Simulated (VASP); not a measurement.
Write the native input for VASP 6.6.1 that does the following.

```
Task                               : single point
Functional                         : PBE-based screened hybrid with 20 % exact exchange
Potentials or basis                : VASP PAW PBE potentials, release 64 (Ga_d, N)
Cutoff                             : 520 eV
k mesh                             : 4 × 4 × 4
Occupations                        : fermi-dirac, width 0.02 eV
Spin                               : no spin polarisation
Dipole correction                  : no
Grid for exact exchange (PRECFOCK) : Normal
Share of exact exchange            : 0.2
Further INCAR settings             : ALGO = Normal; EDIFF = 1e-06; NBANDS = 16
Screening parameter                : 0.5 1/Å
```

GaN:

```xyz
2
Lattice="2.6956 0.0000 0.0000 0.0000 2.6956 0.0000 0.0000 0.0000 2.6956" Properties=species:S:1:pos:R:3 pbc="T T T"
Ga    0.0000    0.0000    0.0000
N     1.3478    1.3478    1.3478
```

These files were run (other wordings do the same):

POSCAR

```
GaN
1.0
    2.6955546006      0.0000000000      0.0000000000
    0.0000000000      2.6955546006      0.0000000000
    0.0000000000      0.0000000000      2.6955546006
Ga N
1 1
Direct
    0.0000000000      0.0000000000      0.0000000000
    0.5000000000      0.5000000000      0.5000000000
```

INCAR.step1

```
PREC = Accurate
ENCUT = 520
EDIFF = 1E-5
ISMEAR = -1
SIGMA = 0.02
LREAL = F
LASPH = T
NELM = 120
ALGO = Normal
ISIF = 2
LWAVE = T
LCHARG = F
NBANDS = 16
GGA = PE
GGA_COMPAT = F
```

INCAR.step2

```
PREC = Accurate
ENCUT = 520
EDIFF = 1E-6
ISMEAR = -1
SIGMA = 0.02
LREAL = F
LASPH = T
NELM = 120
ALGO = Normal
ISIF = 2
LWAVE = F
LCHARG = F
GGA = PE
LHFCALC = T
AEXX = 0.2
HFSCREEN = 0.5
PRECFOCK = Normal
NBANDS = 16
ISTART = 1
GGA_COMPAT = F
```

KPOINTS

```
Automatic mesh
0
Gamma
  4 4 4
```

Potentials or basis: VASP PAW PBE potentials, release 64 (Ga_d, N).

Run with:

```sh
$ cat potpaw_PBE.64/Ga_d/POTCAR potpaw_PBE.64/N/POTCAR > POTCAR
$ cp INCAR.step1 INCAR
$ mpirun -np 1 vasp_std > vasp.out
$ cp INCAR.step2 INCAR
$ mpirun -np 1 vasp_std > vasp.out
```

It gave:

| Property | Result |
| --- | --- |
| Pressure | 3.6 GPa |
| Band gap on the k mesh | zero (bands 9 and 10 overlap by 1.58 eV) |

Caveat: the k points lie up to 0.58 Å⁻¹ apart, too coarse for converged energies and pressures of a metal; the structure was generated, so it needn't be the stable form of GaN; the PAW data sets were made with another functional, which shifts forces and pressure a little.

Wall time 5.2 min on 1 thread of Intel Xeon 8259CL (shared host), peak memory 0.24 GiB.
